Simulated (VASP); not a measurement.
# C (Im-3m) in VASP: a series of runs

C is run at these levels: LDA, PBEsol, revPBE, r2SCAN; tasks: single point, relaxation of cell and atoms.

Everything below comes from runs of VASP 6.6.1. Logs are shortened: lines on timing, memory, paths and dates and some standing lists are left out, and cuts for length are marked.

**1. The cell of the first run**

Symmetry: Im-3m, No. 229, cubic system. The conventional cell has a = 2.368 Å, b = 2.368 Å, c = 2.368 Å, α = 90.00°, β = 90.00°, γ = 90.00°. Within 2.7 Å of C (site symmetry m-3m) lie 14 C at 2.05 to 2.37 Å.

**2. Single point, LDA**

File INCAR:

```
PREC = Accurate
ENCUT = 600
EDIFF = 1E-6
ISMEAR = -1
SIGMA = 0.03
LREAL = False
LASPH = True
NELM = 120
ALGO = Normal
ISIF = 2
LWAVE = False
LCHARG = False
NBANDS = 8
GGA_COMPAT = False
```

File KPOINTS:

```
Automatic mesh
0
Gamma
  16 16 16
```

File POSCAR:

```
C
1.0
   -1.1840853012      1.1840853012      1.1840853012
    1.1840853012     -1.1840853012      1.1840853012
    1.1840853012      1.1840853012     -1.1840853012
C
1
Direct
    0.0000000000      0.0000000000      0.0000000000
```

Potentials or basis: VASP PAW LDA potentials, release 64 (C).

On the command line:

```
> cat potpaw_LDA.64/C/POTCAR > POTCAR
> mpirun -np 1 vasp_std > vasp.out
```

OUTCAR:

```text
PREC = Accurate
   ENCUT = 600
   EDIFF = 1E-6
   ISMEAR = -1
   LREAL = False
   LASPH = True
   NELM = 120
   ISIF = 2

 ion  position               nearest neighbor table
   1  0.000  0.000  0.000-

  LATTYP: Found a body centered cubic cell.
 ALAT       =     2.3681706024

  Lattice vectors:

 A1 = (  -1.1840853012,   1.1840853012,   1.1840853012)
 A2 = (   1.1840853012,  -1.1840853012,   1.1840853012)
 A3 = (   1.1840853012,   1.1840853012,  -1.1840853012)

Analysis of symmetry for initial positions (statically):
=====================================================================
 Subroutine PRICEL returns:
 Original cell was already a primitive cell.

 Routine SETGRP: Setting up the symmetry group for a
 body centered cubic supercell.

 Subroutine GETGRP returns: Found 48 space group operations
 (whereof 48 operations were pure point group operations)
 out of a pool of 48 trial point group operations.

The static configuration has the point symmetry O_h .

Analysis of symmetry for dynamics (positions and initial velocities):
=====================================================================
 Subroutine PRICEL returns:
 Original cell was already a primitive cell.

 Routine SETGRP: Setting up the symmetry group for a
 body centered cubic supercell.

 Subroutine GETGRP returns: Found 48 space group operations
 (whereof 48 operations were pure point group operations)
 out of a pool of 48 trial point group operations.

The dynamic configuration has the point symmetry O_h .

 Subroutine INISYM returns: Found 48 space group operations
 (whereof 48 operations are pure point group operations),
 and found     1 'primitive' translations

----------------------------------------------------------------------------------------

                                     Primitive cell

  volume of cell :       6.6406

  direct lattice vectors                    reciprocal lattice vectors
    -1.184085301  1.184085301  1.184085301     0.000000000  0.422266875  0.422266875
     1.184085301 -1.184085301  1.184085301     0.422266875  0.000000000  0.422266875
     1.184085301  1.184085301 -1.184085301     0.422266875  0.422266875  0.000000000

  length of vectors
     2.050895902  2.050895902  2.050895902     0.597175542  0.597175542  0.597175542

  position of ions in fractional coordinates (direct lattice)
     0.000000000  0.000000000  0.000000000

[... 75 lines left out ...]
   EDIFF  = 0.1E-05   stopping-criterion for ELM
   LREAL  =      F    real-space projection
   EDIFFG = 0.1E-04   stopping-criterion for IOM
   NSW    =      0    number of steps for IOM
   IBRION =     -1    ionic relax: 0-MD 1-quasi-New 2-CG
   NFREE  =      0    steps in history (QN), initial steepest desc. (CG)
   ISIF   =      2    stress and relaxation
   ISYM   =      2    0-nonsym 1-usesym 2-fastsym
   POTIM  = 0.5000    time-step for ionic-motion
   TEBEG  =    0.0;   TEEND  =   0.0 temperature during run
   PSTRESS=    0.0 pullay stress
   NELECT =       4.0000    total number of electrons
   NUPDOWN=      -1.0000    fix difference up-down
   EMIN   =  10.00;   EMAX   =-10.00  energy-range for DOS
   EFERMI =   0.00;   METHOD = LEGACY
   ISMEAR =    -1;   SIGMA  =   0.03  broadening in eV -4-tet -1-fermi 0-gaus
   EFERMI_NEDOS =   21; number of points for ismear=-14 and -15
   IALGO  =     38    algorithm
   IMIX   =      4    mixing-type and parameters
     AMIX     =   0.40;   BMIX     =  1.00
     AMIX_MAG =   1.60;   BMIX_MAG =  1.00
  volume/ion in A,a.u.               =       6.64        44.81
  Fermi-wavevector in a.u.,A,eV,Ry     =   1.382585  2.612707 26.008098  1.911541
  Thomas-Fermi vector in A             =   2.507263
   LORBIT       =      0    0 simple, 1 ext, 2 COOP (PROOUT), +10 PAW based schemes
   GGA     = CA    functional components
   LHFCALC =     F    Hartree Fock is set to
   AEXX    =    0.0000 exact exchange contribution
   IVDW    =     0    specifies the selected vdW correction
   LEPSILON=     F    determine dielectric tensor
   LRPA    =     F    only Hartree local field effects (RPA)
 non-spin polarized calculation
  energy-cutoff  :      600.00
  volume of cell :        6.64
 maximum number of plane-waves:       236
   NGX =  9   NGY =  9   NGZ =  9

 number of electron       4.0000000 magnetization

 Free energy of the ion-electron system (eV)
  ---------------------------------------------------
  ext. energy  EPLUGINS =         0.00000000
  ---------------------------------------------------
  free energy    TOTEN  =        -5.76820979 eV

  energy without entropy =       -5.76685453  energy(sigma->0) =       -5.76753216

 E-fermi :   8.5873     XC(G=0): -13.2588

 val. band max:        8.5430610657   @ k =  -0.4375   0.4375   0.3125
 cond. band min:       8.6410957354   @ k =   0.2500   0.1875   0.1875
 fundamental gap:      0.0980346697
 Fermi energy:         8.5872580382

 k-point     1 :       0.0000    0.0000    0.0000
  band No.  band energies     occupation
      1     -10.9626      2.00000
      2      17.5998      0.00000
      3      17.5998      0.00000
      4      17.5998      0.00000
      5      42.0085      0.00000
      6      42.0085      0.00000
      7      42.0085      0.00000
      8      44.3561      0.00000
[... 243 lines left out ...]
 k-point    24 :       0.2500    0.1875    0.0000
  band No.  band energies     occupation
      1      -4.5721      2.00000
      2       7.7891      2.00000
      3      10.2860      0.00000
      4      15.2421      0.00000
      5      32.8726      0.00000
      6      33.6305      0.00000
      7      41.9008      0.00000
      8      45.1138      0.00000

 [... further k-points ...]

------------------------ aborting loop because EDIFF is reached ----------------------------------------

  FORCE on cell =-STRESS in cart. coord.  units (eV):
  Direction    XX          YY          ZZ          XY          YZ          ZX
  --------------------------------------------------------------------------------------
  -------------------------------------------------------------------------------------
  Total       -0.4651267     -0.4651267     -0.4651267      0.0000000     -0.0000000     -0.0000000
  in kB     -112.2206678   -112.2206678   -112.2206678      0.0000000     -0.0000000     -0.0000000
  external PRESSURE =    -112.2206678 kB  Pullay stress =       0.0000000 kB

 VOLUME and BASIS-vectors are now :
 -----------------------------------------------------------------------------
  energy-cutoff  :      600.00
  volume of cell :        6.64
      direct lattice vectors                 reciprocal lattice vectors
    -1.184085301  1.184085301  1.184085301     0.000000000  0.422266875  0.422266875
     1.184085301 -1.184085301  1.184085301     0.422266875  0.000000000  0.422266875
     1.184085301  1.184085301 -1.184085301     0.422266875  0.422266875  0.000000000

 POSITION                                       TOTAL-FORCE (eV/Angst)
 -----------------------------------------------------------------------------------
      0.00000      0.00000      0.00000        -0.000000     -0.000000     -0.000000
 -----------------------------------------------------------------------------------
    total drift:                               -0.000000      0.000000     -0.000000

  FREE ENERGIE OF THE ION-ELECTRON SYSTEM (eV)
  ---------------------------------------------------
  free  energy   TOTEN  =        -5.7682097858 eV

  energy  without entropy=       -5.7668545347  energy(sigma->0) =       -5.76753216
```

OSZICAR:

```text
N       E                     dE             d eps       ncg     rms          rms(c)
DAV:   1    -0.377004659671E+01   -0.37700E+01   -0.27221E+03  2488   0.555E+02
DAV:   2    -0.575908894719E+01   -0.19890E+01   -0.18342E+01  3000   0.322E+01
DAV:   3    -0.576686677076E+01   -0.77778E-02   -0.77724E-02  2648   0.214E+00
DAV:   4    -0.576686860534E+01   -0.18346E-05   -0.18356E-05  3312   0.336E-02
DAV:   5    -0.576686860581E+01   -0.47663E-09   -0.20444E-09  2592   0.220E-04    0.962E-01
DAV:   6    -0.576761942482E+01   -0.75082E-03   -0.39486E-04  2624   0.123E-01    0.562E-01
DAV:   7    -0.576821348753E+01   -0.59406E-03   -0.68767E-04  2624   0.169E-01    0.343E-02
DAV:   8    -0.576820978402E+01    0.37035E-05   -0.23777E-05  2440   0.320E-02    0.553E-03
DAV:   9    -0.576820978577E+01   -0.17556E-08   -0.91508E-08  1640   0.299E-03
   1 F= -.57682098E+01 E0= -.57675322E+01  d E =-.135525E-02
```

stdout:

```text
POSCAR found type information on POSCAR C
 POSCAR found :  1 types and       1 ions
 scaLAPACK will be used
 LDA part: xc-table for (Slater(with rela. corr.)+CA(PZ))
 , standard interpolation
 POSCAR, INCAR and KPOINTS ok, starting setup
 FFT: planning ... GRIDC
 FFT: planning ... GRID_SOFT
 FFT: planning ... GRID
 WAVECAR not read
 entering main loop
```

It took 3.3 s on 1 thread of Intel Xeon 8481C, shared host; peak memory 0.11 GiB.

What came out:

- Free energy: -5.7682 eV
- Pressure: -11.2 GPa
- Band gap on the k mesh: zero (bands 2 and 3 overlap by 13.95 eV)

Levels at points of the mesh, in eV from the Fermi level:
```tsv
k point	band 1	band 2	band 3	band 4	band 5	band 6
(0.00, 0.00, 0.00)	-19.55	9.01	9.01	9.01	33.42	33.42
(0.50, 0.00, 0.00)	-8.91	-8.40	4.39	7.62	21.83	22.92
(0.50, 0.50, 0.50)	-1.58	-1.58	-1.58	0.95	11.97	11.97
```

Caveat: the cell stands under tension.

**3. Single point, PBEsol**

File INCAR:

```
ALGO = Normal
EDIFF = 1E-6
ENCUT = 600
GGA = PS
GGA_COMPAT = F
ISIF = 2
ISMEAR = -1
LASPH = T
LCHARG = F
LREAL = F
LWAVE = F
NBANDS = 8
NELM = 120
PREC = Accurate
SIGMA = 0.03
```

File KPOINTS:

```
k-points
0
Gamma
  16 16 16
```

POSCAR is that of step 2.

Potentials or basis: VASP PAW PBE potentials, release 64 (C).

On the command line:

```
> cat potpaw_PBE.64/C/POTCAR > POTCAR
> mpirun -np 1 vasp_std > vasp.out
```

OUTCAR:

```text
EDIFF = 1E-6
   ENCUT = 600
   GGA = PS
   ISIF = 2
   ISMEAR = -1
   LASPH = T
   LREAL = F
   NELM = 120
   PREC = Accurate

 ion  position               nearest neighbor table
   1  0.000  0.000  0.000-

  LATTYP: Found a body centered cubic cell.
 ALAT       =     2.3681706024

  Lattice vectors:

 A1 = (  -1.1840853012,   1.1840853012,   1.1840853012)
 A2 = (   1.1840853012,  -1.1840853012,   1.1840853012)
[... 441 lines left out ...]
      7      41.9523      0.00000
      8      45.0049      0.00000

 [... further k-points ...]

------------------------ aborting loop because EDIFF is reached ----------------------------------------

  FORCE on cell =-STRESS in cart. coord.  units (eV):
  Direction    XX          YY          ZZ          XY          YZ          ZX
  --------------------------------------------------------------------------------------
  -------------------------------------------------------------------------------------
  Total       -0.3125623     -0.3125623     -0.3125623     -0.0000000      0.0000000     -0.0000000
  in kB      -75.4116216    -75.4116216    -75.4116216     -0.0000000      0.0000000     -0.0000000
  external PRESSURE =     -75.4116216 kB  Pullay stress =       0.0000000 kB

 VOLUME and BASIS-vectors are now :
 -----------------------------------------------------------------------------
  energy-cutoff  :      600.00
  volume of cell :        6.64
      direct lattice vectors                 reciprocal lattice vectors
    -1.184085301  1.184085301  1.184085301     0.000000000  0.422266875  0.422266875
     1.184085301 -1.184085301  1.184085301     0.422266875  0.000000000  0.422266875
     1.184085301  1.184085301 -1.184085301     0.422266875  0.422266875  0.000000000

 POSITION                                       TOTAL-FORCE (eV/Angst)
 -----------------------------------------------------------------------------------
      0.00000      0.00000      0.00000         0.000000      0.000000      0.000000
 -----------------------------------------------------------------------------------
    total drift:                               -0.000000     -0.000000     -0.000000

  FREE ENERGIE OF THE ION-ELECTRON SYSTEM (eV)
  ---------------------------------------------------
  free  energy   TOTEN  =        -5.4199972090 eV

  energy  without entropy=       -5.4184285511  energy(sigma->0) =       -5.41921288
```

OSZICAR:

```text
N       E                     dE             d eps       ncg     rms          rms(c)
DAV:   1    -0.338288771357E+01   -0.33829E+01   -0.27390E+03  2488   0.559E+02
DAV:   2    -0.541300198865E+01   -0.20301E+01   -0.18788E+01  3000   0.328E+01
DAV:   3    -0.542070069871E+01   -0.76987E-02   -0.76909E-02  2632   0.213E+00
DAV:   4    -0.542070215125E+01   -0.14525E-05   -0.14526E-05  3296   0.297E-02
DAV:   5    -0.542070215177E+01   -0.52390E-09   -0.13225E-09  2616   0.180E-04    0.107E+00
DAV:   6    -0.541994860828E+01    0.75354E-03   -0.15451E-03  2456   0.232E-01    0.613E-01
DAV:   7    -0.541998956416E+01   -0.40956E-04   -0.23132E-03  2520   0.290E-01    0.426E-02
DAV:   8    -0.541999720247E+01   -0.76383E-05   -0.39487E-05  2440   0.489E-02    0.596E-03
DAV:   9    -0.541999720900E+01   -0.65275E-08   -0.13189E-07  2008   0.365E-03
   1 F= -.54199972E+01 E0= -.54192129E+01  d E =-.156866E-02
```

stdout:

```text
POSCAR found type information on POSCAR C
 POSCAR found :  1 types and       1 ions
 scaLAPACK will be used
 -----------------------------------------------------------------------------
|                                                                             |
|                                                                             |
|     You enforced a specific xc type in the INCAR file but a different       |
|     I HOPE YOU KNOW WHAT YOU ARE DOING!                                     |
|                                                                             |
 -----------------------------------------------------------------------------

 LDA part: xc-table for (Slater+PW92), standard interpolation
 POSCAR, INCAR and KPOINTS ok, starting setup
 FFT: planning ... GRIDC
 FFT: planning ... GRID_SOFT
 FFT: planning ... GRID
 WAVECAR not read
 entering main loop
```

Wall time 2.2 s (1 thread of Intel Xeon 8481C, shared host); peak memory 0.11 GiB.

Results:

| Item | Value |
| --- | --- |
| Free energy | -5.4200 eV |
| Pressure | -7.5 GPa |
| Band gap on the k mesh | zero (bands 2 and 3 overlap by 14.16 eV) |

Caveat: the cell stands under tension; the PAW data sets were made with another functional, which shifts forces and pressure a little.

[end of part 1 of 2]

The gap in the log of VASP goes by the Fermi energy; the results here count the filled bands.